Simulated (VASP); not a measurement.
Write the native input for VASP 6.6.1 that does the following.

* Task: relaxation of cell and atoms
* Functional: PBE
* Potentials or basis: VASP PAW PBE potentials, release 64 (Al, Si, F)
* Cutoff: 600 eV
* k mesh: 4 × 4 × 1
* Occupations: gaussian, width 0.15 eV
* Spin: no spin polarisation
* Dipole correction: no
* Further INCAR settings: ALGO = Normal; EDIFF = 1e-07; IBRION = 2; EDIFFG = -0.08; NSW = 36; ISIF = 3

The structure of Al2SiF2 lies in POSCAR:

```
Al2SiF2
1.0
    3.5000000000      0.0000000000      0.0000000000
   -1.7500000000      3.0310889100      0.0000000000
    0.0000000000      0.0000000000     13.2000000000
Al Si F
4 2 4
Direct
    0.0000000000      0.0000000000      0.3700000000
    0.0000000000      0.0000000000      0.1300000000
    0.0000000000      0.0000000000      0.8700000000
    0.0000000000      0.0000000000      0.6300000000
    0.3333333300      0.6666666700      0.2500000000
    0.6666666700      0.3333333300      0.7500000000
    0.6666666700      0.3333333300      0.4330000000
    0.6666666700      0.3333333300      0.0670000000
    0.3333333300      0.6666666700      0.9330000000
    0.3333333300      0.6666666700      0.5670000000
```

One way to write it, as run:

INCAR

```
  ALGO = Normal
  EDIFF = 1E-7
  EDIFFG = -0.08
  ENCUT = 600
  GGA = PE
  GGA_COMPAT = False
  IBRION = 2
  ISIF = 3
  ISMEAR = 0
  LASPH = True
  LCHARG = False
  LREAL = False
  LWAVE = False
  NELM = 120
  NELMIN = 4
  NSW = 36
  PREC = Accurate
  SIGMA = 0.15
```

KPOINTS

```
k-points
0
Gamma
  4 4 1
```

Potentials or basis: VASP PAW PBE potentials, release 64 (Al, Si, F).

Run with:

```sh
$ cat potpaw_PBE.64/Al/POTCAR potpaw_PBE.64/Si/POTCAR potpaw_PBE.64/F/POTCAR > POTCAR
$ mpirun -np 1 vasp_std > vasp.out
```

Results of the run:

```
Relaxed volume                        : 13.73 Å³/atom
Relaxed cell                          : a = 3.056 Å, b = 3.056 Å, c = 16.969 Å, α = 90.00°, β = 90.00°, γ = 120.00°
Space group after relaxing (to 0.1 Å) : P6_3/mmc (No. 194)
Energy gained by relaxing             : 214.5 meV/atom
Ionic steps                           : 16
Pressure after relaxing               : -0.1 GPa
Largest force after relaxing          : 0.047 eV/Å
Band gap on the k mesh                : zero (bands 24 and 25 overlap by 0.92 eV)
```

Caveat: the k points lie up to 0.59 Å⁻¹ apart in the final cell, too coarse for converged energies and pressures of a metal; a cell axis changed by over 15 % at a fixed basis, so the end point is rough; the relaxation stopped at a loose force limit of 0.08 eV/Å, so its end isn't a converged minimum.

It took 5.2 min on 1 thread of Intel Xeon 8481C, on a shared host, peak memory 0.29 GiB.
